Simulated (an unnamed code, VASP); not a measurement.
## Two plane-wave programs on WSe2

POSCAR

```
WSe2
1.0
    3.2972127305      0.0000000000      0.0000000000
   -1.6486063653      2.8554699863      0.0000000000
    0.0000000000      0.0000000000      6.8818093136
W Se
1 2
Direct
    0.0000000000      0.0000000000      0.0000000000
    0.3333333333      0.6666666667      0.2412090831
    0.3333333333      0.6666666667      0.7587909169
```

INCAR.step1

```
SYSTEM = WSe2
  PREC = Accurate
  ENCUT = 520
  ISMEAR = 0
  SIGMA = 0.01
  LREAL = .False.
  LASPH = .True.
  NELM = 100
  NBANDS = 20
  GGA = PE
  ALGO = Normal
  EDIFF = 1E-4
  LWAVE = .True.
  LCHARG = .False.
```

File INCAR.step2:

```
SYSTEM = WSe2
  PREC = Accurate
  ENCUT = 520
  EDIFF = 1E-7
  ISMEAR = 0
  SIGMA = 0.01
  LREAL = .False.
  LASPH = .True.
  NELM = 100
  ALGO = Normal
  ISIF = 2
  LWAVE = .False.
  LCHARG = .False.
  METAGGA = R2SCAN
  LMIXTAU = .True.
  NBANDS = 20
  ISTART = 1
```

KPOINTS

```
Automatic mesh
0
Gamma
  12 12 4
  0 0 0
```

Input for the unnamed code:

```yaml
crystal:
  lattice:
    - [3.2972127305, 0.0, 0.0]
    - [-1.6486063653, 2.8554699863, 0.0]
    - [0.0, 0.0, 6.8818093136]
  atoms:
    - { symbol: W, position: [0.0, 0.0, 0.0] }
    - { symbol: Se, position: [0.3333333333, 0.6666666667, 0.2412090831] }
    - { symbol: Se, position: [0.3333333333, 0.6666666667, 0.7587909169] }
kpoints:
  mp_grid: { grid: [12, 12, 4] }
  band_path:
    path:
      - [0.0, 0.0, 0.0]
      - [0.5, 0.0, 0.0]
      - [0.3333333333, 0.3333333333, 0.0]
      - [0.0, 0.0, 0.5]
      - [0.5, 0.0, 0.5]
      - [0.3333333333, 0.3333333333, 0.5]
      - [0.177083, 0.177083, 0.0]
    npoints: 1
hamiltonian:
  xc: r2scan
scf:
  occupations: { method: fixed }
  n_extra_bands: 4
output:
  forces: true
  stress: true
  eigenvalues: true
```

Change from the starting cell: uniaxial_z strain -4.2%.

Alike in both runs: task single point; functional r2SCAN; k mesh 12 × 12 × 4; no spin polarisation.

|  | VASP | unnamed code |
| --- | --- | --- |
| version | VASP 6.6.1 | unnamed code |
| potentials or method | VASP PAW PBE potentials, release 64 (W_sv, Se) | plane waves, PAW |
| plane-wave cutoff (eV) | 520 | 500 |
| occupations | gaussian, width 0.01 eV | fixed |
| valence electrons in the cell | 26 | 46 |

|  | VASP | unnamed code | unnamed code less VASP |
| --- | --- | --- | --- |
| gap on the k mesh at the Fermi level (eV) | 1.27 | 1.28 | +0.004 |
| pressure (GPa) | 2.6 | 2.3 | -0.33 |
| traceless stress, the component that is largest in VASP (GPa) | 1.27 | 1.23 | -0.040 |
| rms of the force components (eV/Å) | 0.008 | 0.014 | +0.0060 |

VASP's potentials were made for PBE, not for r2SCAN. Atom by atom the forces differ by 0.022 eV/Å (rms over components). VASP's potentials hold 26 valence electrons a cell and the unnamed code's 46, so a difference there can come from the potentials and not from the codes.

Spin-orbit coupling is off throughout.

How long it took:

|  | unnamed code | VASP |
| --- | --- | --- |
| wall time | 6.6 s | not given |
| run on | 4 threads | 1 core |
| processor | Arm Neoverse V1 | AMD EPYC 9R45 (Zen 5) |
| launch command | `dft run input.yaml --threads 4 --pin off --max-ram 5529MiB --backend cpu --events-out ev --progress --plain --runs-dir out` | `mpirun -np 1 vasp_std > vasp.out` |

Each time is that of a single run on a host shared with other jobs, which can slow it. A time includes anything else that the run computed. The unnamed code was a development build.
